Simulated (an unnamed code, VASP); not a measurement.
## Ge: VASP beside the unnamed code

```xyz
2
Lattice="-2.5900 2.5900 1.4296 2.5900 -2.5900 1.4296 2.5900 2.5900 -1.4296" Properties=species:S:1:pos:R:3 pbc="T T T"
Ge    2.5900    0.0000    0.7148
Ge    0.0000    0.0000    1.4296
```

Alike in both runs: functional BLYP; dispersion D3(BJ); k mesh 12 × 12 × 12; no spin polarisation.

The unnamed code relaxed the structure, and its values are those at the end. VASP's run is a single point on that final structure, the one shown.

```csv
,VASP,unnamed code
version,VASP 6.6.1,unnamed code
potentials or method,"VASP PAW PBE potentials, release 64 (Ge_d), cutoff 520 eV","plane waves, PAW"
occupations,"methfessel-paxton of order 1, width 0.1 eV","cold, width 0.1 eV"
valence electrons in the cell,28,28
```

The unnamed code gave:

* pressure (GPa): 0.0

**Question.** Estimate VASP's values.

**Answer.** Pressure (GPa): 0.1.

VASP's potentials were made for PBE, not for BLYP.

Cost of the runs:

|  | VASP | unnamed code |
| --- | --- | --- |
| wall time | not given | 42 s |
| run on | 1 core | 1 thread |
| processor | Intel Xeon Platinum 8259CL (Skylake/Cascade Lake) | Arm Neoverse V1 |
| launch command | `mpirun -np 1 vasp_std > vasp.out` | not recorded |

Each time is that of a single run on a shared host, so it is rough. The unnamed code's time covers its whole relaxation, of 6 steps. The unnamed code was a development build.
